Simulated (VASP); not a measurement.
# HoZn2O (P4/mmm) in VASP: relaxation of cell and atoms with PBE

Aim: the relaxation of cell and atoms of HoZn2O with PBE.

All numbers are computed with VASP 6.6.1; they aren't measurements. Logs are shortened: lines on timing, memory, paths and dates and some standing lists are left out, and cuts for length are marked.

### 1 The cell of the first run

It takes space group P4/mmm (No. 123, tetragonal). Conventional cell: a = 3.334 Å, b = 3.334 Å, c = 6.309 Å, α = 90.00°, β = 90.00°, γ = 90.00°. Ho (site symmetry 4/mmm) has 4 O at 2.36 Å within 3.1 Å. Within 3.1 Å of Zn (site symmetry mmm) lie 4 Zn at 2.36 Å. Within 3.1 Å of O (site symmetry 4/mmm) lie 4 Ho at 2.36 Å.

The cell was generated, and may not be a known phase.

### 2 Relaxation of cell and atoms, PBE

Input file INCAR:

```
SYSTEM = HoZn2O
ALGO     = Normal         ! electronic algorithm
EDIFF    = 1E-7           ! SCF threshold, eV
EDIFFG   = -0.01          ! ionic threshold
ENCUT    = 600            ! plane-wave cutoff, eV
GGA      = PE             ! functional
GGA_COMPAT= .False.      
IBRION   = 2              ! ionic algorithm
ISIF     = 3              ! what is computed and relaxed
ISMEAR   = 0              ! smearing method
LASPH    = .True.         ! aspherical terms in the spheres
LCHARG   = .False.        ! write CHGCAR
LMAXMIX  = 6              ! l up to which the mixer works
LREAL    = .False.        ! projectors in reciprocal space
LWAVE    = .False.        ! write WAVECAR
NELM     = 200            ! most SCF steps
NELMIN   = 4            
NSW      = 100            ! ionic steps
PREC     = Accurate       ! precision mode
SIGMA    = 0.1            ! smearing width, eV
```

Input file KPOINTS:

```
k-points
0
Gamma
  14 14 8
  0 0 0
```

Input file POSCAR:

```
HoZn2O
1.0
    3.3338549528      0.0000000000      0.0000000000
    0.0000000000      3.3338549528      0.0000000000
    0.0000000000      0.0000000000      6.3086734568
Ho Zn O
1 2 1
Direct
    0.5000000000      0.5000000000      0.0000000000
    0.0000000000      0.5000000000      0.5000000000
    0.5000000000      0.0000000000      0.5000000000
    0.0000000000      0.0000000000      0.0000000000
```

Potentials or basis: VASP PAW PBE potentials, release 64 (Ho_3, Zn, O), 4f in core.

On the command line:

```console
> cat potpaw_PBE.64/Ho_3/POTCAR potpaw_PBE.64/Zn/POTCAR potpaw_PBE.64/O/POTCAR > POTCAR
> mpirun -np 1 vasp_std > vasp.out
```

OUTCAR:

```text
SYSTEM = HoZn2O
   EDIFF = 1E-7
   EDIFFG = -0.01
   ENCUT = 600
   GGA = PE
   IBRION = 2
   ISIF = 3
   ISMEAR = 0
   LASPH = .True.
   LREAL = .False.
   NELM = 200
   NELMIN = 4
   NSW = 100
   PREC = Accurate

 ion  position               nearest neighbor table
   1  0.500  0.500  0.000-   4 2.36   4 2.36   4 2.36   4 2.36
   2  0.000  0.500  0.500-   3 2.36   3 2.36   3 2.36   3 2.36
   3  0.500  0.000  0.500-   2 2.36   2 2.36   2 2.36   2 2.36
   4  0.000  0.000  0.000-   1 2.36   1 2.36   1 2.36   1 2.36

  LATTYP: Found a simple tetragonal cell.
 ALAT       =     3.3338549528
 C/A-ratio  =     1.8923059180

  Lattice vectors:

 A1 = (   3.3338549528,   0.0000000000,   0.0000000000)
 A2 = (   0.0000000000,   3.3338549528,   0.0000000000)
 A3 = (   0.0000000000,   0.0000000000,   6.3086734568)

Analysis of symmetry for initial positions (statically):
=====================================================================
 Subroutine PRICEL returns:
 Original cell was already a primitive cell.

 Routine SETGRP: Setting up the symmetry group for a
 simple tetragonal supercell.

 Subroutine GETGRP returns: Found 16 space group operations
 (whereof 16 operations were pure point group operations)
 out of a pool of 16 trial point group operations.

The static configuration has the point symmetry D_4h.

Analysis of symmetry for dynamics (positions and initial velocities):
=====================================================================
 Subroutine PRICEL returns:
 Original cell was already a primitive cell.

 Routine SETGRP: Setting up the symmetry group for a
 simple tetragonal supercell.

 Subroutine GETGRP returns: Found 16 space group operations
 (whereof 16 operations were pure point group operations)
 out of a pool of 16 trial point group operations.

The dynamic configuration has the point symmetry D_4h.

 Subroutine INISYM returns: Found 16 space group operations
 (whereof 16 operations are pure point group operations),
 and found     1 'primitive' translations

----------------------------------------------------------------------------------------

                                     Primitive cell

  volume of cell :      70.1183

  direct lattice vectors                    reciprocal lattice vectors
     3.333854953  0.000000000  0.000000000     0.299953062  0.000000000  0.000000000
     0.000000000  3.333854953  0.000000000     0.000000000  0.299953062  0.000000000
     0.000000000  0.000000000  6.308673457     0.000000000  0.000000000  0.158511929

  length of vectors
     3.333854953  3.333854953  6.308673457     0.299953062  0.299953062  0.158511929

  position of ions in fractional coordinates (direct lattice)
     0.500000000  0.500000000  0.000000000
     0.000000000  0.500000000  0.500000000
     0.500000000  0.000000000  0.500000000
     0.000000000  0.000000000  0.000000000

  ion indices of the primitive-cell ions
   primitive index   ion index
                 1           1
                 2           2
                 3           3
                 4           4

----------------------------------------------------------------------------------------

 KPOINTS: k-points

Automatic generation of k-mesh.
 Grid dimensions read from file:
 generate k-points for:   14   14    8

 Generating k-lattice:

  Cartesian coordinates                     Fractional coordinates (reciprocal lattice)
     0.021425219  0.000000000  0.000000000     0.071428571  0.000000000  0.000000000
     0.000000000  0.021425219  0.000000000     0.000000000  0.071428571  0.000000000
     0.000000000  0.000000000  0.019813991     0.000000000  0.000000000  0.125000000

  Length of vectors
     0.021425219  0.021425219  0.019813991

  Shift w.r.t. Gamma in fractional coordinates (k-lattice)
     0.000000000  0.000000000  0.000000000

 Subroutine IBZKPT returns following result:
 ===========================================

 Found    180 irreducible k-points:

 Following reciprocal coordinates:
            Coordinates               Weight
  0.000000  0.000000  0.000000      1.000000
  0.071429  0.000000  0.000000      4.000000
  0.142857  0.000000  0.000000      4.000000
  0.214286  0.000000  0.000000      4.000000
  0.285714  0.000000  0.000000      4.000000
  0.357143  0.000000  0.000000      4.000000
[... 16 lines left out ...]
  0.285714  0.214286  0.000000      8.000000
  0.357143  0.214286  0.000000      8.000000
 [... further k-points ...]
   k-points           NKPTS =    180   k-points in BZ     NKDIM =    180   number of bands    NBANDS=     23
   number of dos      NEDOS =    301   number of ions     NIONS =      4
   total plane-waves  NPLWV =  39200
   dimension x,y,z NGX =    28 NGY =   28 NGZ =   50
   dimension x,y,z NGXF=    56 NGYF=   56 NGZF=  100
   ions per type =               1   2   1
   NGX,Y,Z   is equivalent  to a cutoff of  13.96, 13.96, 13.18 a.u.
   NGXF,Y,Z  is equivalent  to a cutoff of  27.92, 27.92, 26.35 a.u.
 SYSTEM =  HoZn2O
   PREC   = accura    normal or accurate (medium, high low for compatibility)
   ISTART =      0    job   : 0-new  1-cont  2-samecut
   ICHARG =      2    charge: 1-file 2-atom 10-const
   ISPIN  =      1    spin polarized calculation?
   LNONCOLLINEAR =      F non collinear calculations
   LSORBIT =      F    spin-orbit coupling
   LASPH  =      T    aspherical Exc in radial PAW
   ENCUT  =  600.0 eV  44.10 Ry    6.64 a.u.   6.66  6.66 12.60*2*pi/ulx,y,z
   NELM   =    200;   NELMIN=  4; NELMDL= -5     # of ELM steps
   EDIFF  = 0.1E-06   stopping-criterion for ELM
   LREAL  =      F    real-space projection
   EDIFFG = -.1E-01   stopping-criterion for IOM
   NSW    =    100    number of steps for IOM
   IBRION =      2    ionic relax: 0-MD 1-quasi-New 2-CG
   NFREE  =      1    steps in history (QN), initial steepest desc. (CG)
   ISIF   =      3    stress and relaxation
   ISYM   =      2    0-nonsym 1-usesym 2-fastsym
   POTIM  = 0.5000    time-step for ionic-motion
   TEBEG  =    0.0;   TEEND  =   0.0 temperature during run
   PSTRESS=    0.0 pullay stress
   NELECT =      39.0000    total number of electrons
   NUPDOWN=      -1.0000    fix difference up-down
   EMIN   =  10.00;   EMAX   =-10.00  energy-range for DOS
   EFERMI =   0.00;   METHOD = LEGACY
   ISMEAR =     0;   SIGMA  =   0.10  broadening in eV -4-tet -1-fermi 0-gaus
   EFERMI_NEDOS =   21; number of points for ismear=-14 and -15
   IALGO  =     38    algorithm
   IMIX   =      4    mixing-type and parameters
     AMIX     =   0.40;   BMIX     =  1.00
     AMIX_MAG =   1.60;   BMIX_MAG =  1.00
  volume/ion in A,a.u.               =      17.53       118.30
  Fermi-wavevector in a.u.,A,eV,Ry     =   1.346333  2.544201 24.662098  1.812613
  Thomas-Fermi vector in A             =   2.474174
   LORBIT       =      0    0 simple, 1 ext, 2 COOP (PROOUT), +10 PAW based schemes
   GGA     = PE    functional components
   LHFCALC =     F    Hartree Fock is set to
   AEXX    =    0.0000 exact exchange contribution
   IVDW    =     0    specifies the selected vdW correction
   LEPSILON=     F    determine dielectric tensor
   LRPA    =     F    only Hartree local field effects (RPA)
 conjugate gradient relaxation of ions
 non-spin polarized calculation
 Gauss-broadening in eV      SIGMA  =   0.10
  energy-cutoff  :      600.00
  volume of cell :       70.12
 maximum number of plane-waves:      2369
 NGX is ok and might be reduce to    28
   NGX = 13   NGY = 13   NGZ = 25

--------------------------------------- Ionic step        1  -------------------------------------------

 number of electron      39.0000010 magnetization

 Free energy of the ion-electron system (eV)
  ---------------------------------------------------
  ext. energy  EPLUGINS =         0.00000000
  ---------------------------------------------------
  free energy    TOTEN  =       -16.31636967 eV

  energy without entropy =      -16.30785999  energy(sigma->0) =      -16.31211483

------------------------ aborting loop because EDIFF is reached ----------------------------------------

  FORCE on cell =-STRESS in cart. coord.  units (eV):
  Direction    XX          YY          ZZ          XY          YZ          ZX
  --------------------------------------------------------------------------------------
  -------------------------------------------------------------------------------------
  Total        0.2023476      0.2023476     -0.0018214      0.0000000      0.0000000     -0.0000000
  in kB        4.6235682      4.6235682     -0.0416191      0.0000000      0.0000000     -0.0000000
  external PRESSURE =       3.0685058 kB  Pullay stress =       0.0000000 kB
[... 61 lines left out ...]
  energy  without entropy=      -16.3080022188  energy(sigma->0) =      -16.31225087

--------------------------------------- Ionic step        3  -------------------------------------------

 number of electron      39.0000005 magnetization

 Free energy of the ion-electron system (eV)
  ---------------------------------------------------
  ext. energy  EPLUGINS =         0.00000000
  ---------------------------------------------------
  free energy    TOTEN  =       -16.31664667 eV

  energy without entropy =      -16.30814459  energy(sigma->0) =      -16.31239563

 E-fermi :   3.1960     XC(G=0): -10.5375

 val. band max:        3.1728724990   @ k =   0.4286   0.3571   0.1250
 cond. band min:       3.1985778552   @ k =   0.2143   0.0000   0.3750
 fundamental gap:      0.0257053562
 Fermi energy:         3.1960241377

 k-point     1 :       0.0000    0.0000    0.0000
  band No.  band energies     occupation
      1     -21.6382      2.00000
      2     -21.2744      2.00000
      3     -21.2744      2.00000
      4     -15.7138      2.00000
      5      -6.2117      2.00000
      6      -5.6295      2.00000
[... 613 lines left out ...]
     22       5.2432      0.00000
     23       6.4685      0.00000

 [... further k-points ...]

------------------------ aborting loop because EDIFF is reached ----------------------------------------

  FORCE on cell =-STRESS in cart. coord.  units (eV):
  Direction    XX          YY          ZZ          XY          YZ          ZX
  --------------------------------------------------------------------------------------
  -------------------------------------------------------------------------------------
  Total       -0.0050871     -0.0050871     -0.0375205      0.0000000      0.0000000     -0.0000000
  in kB       -0.1159122     -0.1159122     -0.8549326      0.0000000      0.0000000     -0.0000000
  external PRESSURE =      -0.3622523 kB  Pullay stress =       0.0000000 kB
[... 19 lines left out ...]
  FREE ENERGIE OF THE ION-ELECTRON SYSTEM (eV)
  ---------------------------------------------------
  free  energy   TOTEN  =       -16.3166466717 eV

  energy  without entropy=      -16.3081445909  energy(sigma->0) =      -16.31239563

 reached required accuracy - stopping structural energy minimisation
```

It took 5.7 min on 1 thread of Intel Xeon 6975P-C (Granite Rapids), shared host; peak memory 0.48 GiB.

What came out:

| Item | Value |
| --- | --- |
| Free energy | -16.3166 eV |
| Relaxed volume | 17.58 Å³/atom |
| Relaxed cell | a = 3.339 Å, b = 3.339 Å, c = 6.309 Å, α = 90.00°, β = 90.00°, γ = 90.00° |
| Space group after relaxing (to 0.1 Å) | P4/mmm (No. 123) |
| Energy gained by relaxing | 0.1 meV/atom |
| Ionic steps | 3 |
| Pressure after relaxing | 0.0 GPa |
| Band gap on the k mesh | zero (an odd number of electrons rules out a gap without spin polarisation) |

The path:
| step | energy change (eV) | largest force (eV/Å) | pressure (GPa) | volume (Å³) |
| --- | --- | --- | --- | --- |
| 1 | 0.0000 | 0.0000 | 0.31 | 70.12 |
| 2 | -0.0001 | 0.0000 | -0.26 | 70.46 |
| 3 | -0.0003 | 0.0000 | -0.04 | 70.31 |

Final structure:
```xyz
4
Lattice="3.3385 0.0000 0.0000 0.0000 3.3385 0.0000 0.0000 0.0000 6.3086" Properties=species:S:1:pos:R:3 pbc="T T T"
Ho    1.6693    1.6693    0.0000
Zn    0.0000    1.6693    3.1543
Zn    1.6693    0.0000    3.1543
O     0.0000    0.0000    0.0000
```

Caveat: the highest band is partly filled, so the run has too few bands; spin-orbit coupling is left out, which moves the levels of the heavy elements; the 4f electrons are frozen in the core, so they carry no moment and show no levels; an odd number of electrons without spin polarisation forces a metal; a magnetic or distorted state may lie lower; the run has no spin polarisation.

The gap in the log of VASP goes by the Fermi energy; the results here count the filled bands.